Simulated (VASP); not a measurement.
# Zn3AsN (Pm-3m) in VASP: electric field gradients with PBE

Aim: the electric field gradients of Zn3AsN with PBE.

Everything below comes from runs of VASP 6.6.1. Logs are shortened: lines on timing, memory, paths and dates and some standing lists are left out, and cuts for length are marked.

### 1 The cell of the first run

It takes space group Pm-3m (No. 221, cubic). The conventional cell has a = 4.173 Å, b = 4.173 Å, c = 4.173 Å, α = 90.00°, β = 90.00°, γ = 90.00°. Zn (site symmetry 4/mmm) has 2 N at 2.09 Å within 2.8 Å. Within 3.9 Å of As (site symmetry m-3m) lie 12 Zn at 2.95 Å and 8 N at 3.61 Å. N (site symmetry m-3m) has 6 Zn at 2.09 Å within 2.8 Å.

### 2 Electric field gradients, PBE

The input, INCAR:

```
SYSTEM = Zn3AsN
PREC = Accurate ; ENCUT = 520
EDIFF = 1E-8 ; ISMEAR = -1
SIGMA = 0.15 ; LREAL = .FALSE.
LASPH = .TRUE. ; NELM = 120
ALGO = Normal ; ISIF = 2
LWAVE = .FALSE. ; LCHARG = .FALSE.
GGA = PE ; LEFG = .TRUE.
NBANDS = 31 ; GGA_COMPAT = .FALSE.
```

The input, KPOINTS:

```
regular mesh
0
G
  8 8 8
  0 0 0
```

The input, POSCAR:

```
Zn3AsN
1.0
    4.1734074250      0.0000000000      0.0000000000
    0.0000000000      4.1734074250      0.0000000000
    0.0000000000      0.0000000000      4.1734074250
Zn As N
3 1 1
Direct
    0.0000000000      0.5000000000      0.5000000000
    0.5000000000      0.0000000000      0.5000000000
    0.5000000000      0.5000000000      0.0000000000
    0.0000000000      0.0000000000      0.0000000000
    0.5000000000      0.5000000000      0.5000000000
```

Potentials or basis: VASP PAW PBE potentials, release 64 (Zn, As, N).

On the command line:

```bash
cat potpaw_PBE.64/Zn/POTCAR potpaw_PBE.64/As/POTCAR potpaw_PBE.64/N/POTCAR > POTCAR
mpirun -np 1 vasp_std > vasp.out
```

OUTCAR:

```text
SYSTEM = Zn3AsN
   PREC = Accurate
   ENCUT = 520
   EDIFF = 1E-8
   ISMEAR = -1
   LREAL = .FALSE.
   LASPH = .TRUE.
   NELM = 120
   ISIF = 2
   GGA = PE

 ion  position               nearest neighbor table
   1  0.000  0.500  0.500-   5 2.09   5 2.09   4 2.95   2 2.95   3 2.95   4 2.95   2 2.95   4 2.95
                             4 2.95   2 2.95   3 2.95   3 2.95   3 2.95   2 2.95
   2  0.500  0.000  0.500-   5 2.09   5 2.09   4 2.95   1 2.95   3 2.95   4 2.95   1 2.95   3 2.95
                             3 2.95   3 2.95   1 2.95   4 2.95   4 2.95   1 2.95
   3  0.500  0.500  0.000-   5 2.09   5 2.09   4 2.95   1 2.95   1 2.95   2 2.95   2 2.95   2 2.95
                             4 2.95   2 2.95   1 2.95   4 2.95   1 2.95   4 2.95
   4  0.000  0.000  0.000-   1 2.95   2 2.95   3 2.95   1 2.95   2 2.95   1 2.95   3 2.95   1 2.95
                             2 2.95   3 2.95   2 2.95   3 2.95
   5  0.500  0.500  0.500-   1 2.09   2 2.09   3 2.09   3 2.09   2 2.09   1 2.09

  LATTYP: Found a simple cubic cell.
 ALAT       =     4.1734074250

  Lattice vectors:

 A1 = (   4.1734074250,   0.0000000000,   0.0000000000)
 A2 = (   0.0000000000,   4.1734074250,   0.0000000000)
 A3 = (   0.0000000000,   0.0000000000,   4.1734074250)

Analysis of symmetry for initial positions (statically):
=====================================================================
 Subroutine PRICEL returns:
 Original cell was already a primitive cell.

 Routine SETGRP: Setting up the symmetry group for a
 simple cubic supercell.

 Subroutine GETGRP returns: Found 48 space group operations
 (whereof 48 operations were pure point group operations)
 out of a pool of 48 trial point group operations.

The static configuration has the point symmetry O_h .

Analysis of symmetry for dynamics (positions and initial velocities):
=====================================================================
 Subroutine PRICEL returns:
 Original cell was already a primitive cell.

 Routine SETGRP: Setting up the symmetry group for a
 simple cubic supercell.

 Subroutine GETGRP returns: Found 48 space group operations
 (whereof 48 operations were pure point group operations)
 out of a pool of 48 trial point group operations.

[... 156 lines left out ...]
 val. band max:        3.9803616638   @ k =   0.5000   0.3750   0.0000
 cond. band min:       4.1177869189   @ k =   0.5000   0.3750   0.0000
 fundamental gap:      0.1374252551
 Fermi energy:         4.0418280485

 k-point     1 :       0.0000    0.0000    0.0000
  band No.  band energies     occupation
      1     -11.9434      2.00000
      2      -7.1973      2.00000
      3      -3.6187      2.00000
      4      -3.6187      2.00000
      5      -3.6187      2.00000
      6      -3.5375      2.00000
[... 805 lines left out ...]
     30      11.9727      0.00000
     31      12.5085      0.00000

 [... further k-points ...]

------------------------ aborting loop because EDIFF is reached ----------------------------------------

  FORCE on cell =-STRESS in cart. coord.  units (eV):
  Direction    XX          YY          ZZ          XY          YZ          ZX
  --------------------------------------------------------------------------------------
  -------------------------------------------------------------------------------------
  Total        0.2310559      0.2310559      0.2310559     -0.0000000     -0.0000000     -0.0000000
  in kB        5.0927836      5.0927836      5.0927836     -0.0000000     -0.0000000     -0.0000000
  external PRESSURE =       5.0927836 kB  Pullay stress =       0.0000000 kB

 VOLUME and BASIS-vectors are now :
 -----------------------------------------------------------------------------
  energy-cutoff  :      520.00
  volume of cell :       72.69
      direct lattice vectors                 reciprocal lattice vectors
     4.173407425  0.000000000  0.000000000     0.239612359  0.000000000  0.000000000
     0.000000000  4.173407425  0.000000000     0.000000000  0.239612359  0.000000000
     0.000000000  0.000000000  4.173407425     0.000000000  0.000000000  0.239612359

 POSITION                                       TOTAL-FORCE (eV/Angst)
 -----------------------------------------------------------------------------------
      0.00000      2.08670      2.08670         0.000000      0.000000      0.000000
      2.08670      0.00000      2.08670         0.000000      0.000000      0.000000
      2.08670      2.08670      0.00000         0.000000      0.000000      0.000000
      0.00000      0.00000      0.00000         0.000000      0.000000      0.000000
      2.08670      2.08670      2.08670         0.000000      0.000000      0.000000
 -----------------------------------------------------------------------------------
    total drift:                                0.000000     -0.000000     -0.000000

  FREE ENERGIE OF THE ION-ELECTRON SYSTEM (eV)
  ---------------------------------------------------
  free  energy   TOTEN  =       -15.2296494418 eV

  energy  without entropy=      -15.1697961902  energy(sigma->0) =      -15.19972282

 Electric field gradients (V/A^2)
---------------------------------------------------------------------
 ion       V_xx      V_yy      V_zz      V_xy      V_xz      V_yz
---------------------------------------------------------------------
   1     -86.706    43.353    43.353    -0.000     0.000     0.000
   2      43.353   -86.706    43.353     0.000     0.000    -0.000
   3      43.353    43.353   -86.706     0.000     0.000     0.000
   4       0.000    -0.000    -0.000     0.000     0.000    -0.000
   5      -0.000    -0.000    -0.000     0.000     0.000    -0.000
---------------------------------------------------------------------

 Electric field gradients after diagonalization (V/A^2)
 (convention: |V_zz| > |V_xx| > |V_yy|)
----------------------------------------------------------------------
 ion       V_xx      V_yy      V_zz     asymmetry (V_yy - V_xx)/ V_zz
----------------------------------------------------------------------
   1      43.353    43.353   -86.706       0.000
   2      43.353    43.353   -86.706       0.000
   3      43.353    43.353   -86.706       0.000
   4      -0.000    -0.000     0.000       0.360
   5      -0.000    -0.000    -0.000      -0.175
----------------------------------------------------------------------

           NMR quadrupolar parameters

 Cq : quadrupolar parameter    Cq=e*Q*V_zz/h
 eta: asymmetry parameters     (V_yy - V_xx)/ V_zz
 Q  : nuclear electric quadrupole moment in mb (millibarn)
----------------------------------------------------------------------
 ion       Cq(MHz)       eta       Q (mb)
----------------------------------------------------------------------
   1      -0.210       0.000       1.000
   2      -0.210       0.000       1.000
   3      -0.210       0.000       1.000
   4       0.000       0.360       1.000
   5      -0.000      -0.175       1.000
----------------------------------------------------------------------
```

OSZICAR:

```text
N       E                     dE             d eps       ncg     rms          rms(c)
DAV:   1     0.306876346320E+03    0.30688E+03   -0.22272E+04  2178   0.206E+03
DAV:   2     0.131315571617E+02   -0.29374E+03   -0.27902E+03  2184   0.406E+02
DAV:   3    -0.171011211133E+02   -0.30233E+02   -0.29457E+02  2597   0.124E+02
DAV:   4    -0.179955764236E+02   -0.89446E+00   -0.89318E+00  2296   0.206E+01
DAV:   5    -0.180030582626E+02   -0.74818E-02   -0.74812E-02  2555   0.185E+00    0.123E+01
DAV:   6    -0.153219776285E+02    0.26811E+01   -0.96299E+00  3304   0.497E+01    0.801E+00
DAV:   7    -0.152596405980E+02    0.62337E-01   -0.26370E+00  2264   0.119E+01    0.509E+00
DAV:   8    -0.152457183777E+02    0.13922E-01   -0.39964E-01  2679   0.457E+00    0.161E+00
DAV:   9    -0.152314808941E+02    0.14237E-01   -0.74598E-02  3085   0.306E+00    0.369E-01
DAV:  10    -0.152295023877E+02    0.19785E-02   -0.13643E-02  2680   0.968E-01    0.115E-01
DAV:  11    -0.152297011213E+02   -0.19873E-03   -0.24090E-03  2317   0.323E-01    0.858E-02
DAV:  12    -0.152296577469E+02    0.43374E-04   -0.36177E-04  2450   0.132E-01    0.216E-02
DAV:  13    -0.152296516624E+02    0.60846E-05   -0.32246E-05  2705   0.919E-02    0.113E-02
DAV:  14    -0.152296495895E+02    0.20728E-05   -0.68269E-06  2857   0.213E-02    0.258E-03
DAV:  15    -0.152296494327E+02    0.15680E-06   -0.94778E-07  2233   0.600E-03    0.773E-04
DAV:  16    -0.152296494418E+02   -0.90768E-08   -0.66026E-08  2544   0.180E-03
   1 F= -.15229649E+02 E0= -.15199723E+02  d E =-.598533E-01
```

stdout:

```text
POSCAR found type information on POSCAR ZnAsN
 POSCAR found :  3 types and       5 ions
 scaLAPACK will be used
 LDA part: xc-table for (Slater+PW92), standard interpolation
 POSCAR, INCAR and KPOINTS ok, starting setup
 FFT: planning ... GRIDC
 FFT: planning ... GRID_SOFT
 FFT: planning ... GRID
 WAVECAR not read
 entering main loop
ion   1

ion   2

ion   3

ion   4

ion   5
```

Wall time 59 s (1 thread of Intel Xeon (Emerald Rapids), shared host); peak memory 0.22 GiB.

What came out:

```
Free energy                             : -15.2296 eV
Pressure                                : 0.5 GPa
Band gap on the k mesh                  : zero (bands 23 and 24 overlap by 0.34 eV)
Largest electric field gradient by atom : Zn -86.7; As -0.0; N -0.0 V/Å²
```

Electric field gradients, principal values (V/Å²):
```
atom   least  middle  greatest (by size)
1 Zn  43.353  43.353             -86.706
2 Zn  43.353  43.353             -86.706
3 Zn  43.353  43.353             -86.706
4 As   0.000   0.000               0.000
 5 N   0.000   0.000               0.000
```

Caveat: semilocal functionals underestimate gaps, and a narrow one can read as zero; without QUAD_EFG the Cq values of the log hold for a quadrupole moment of 1 mb, not for the nuclei.

The gap in the log of VASP goes by the Fermi energy; the results here count the filled bands.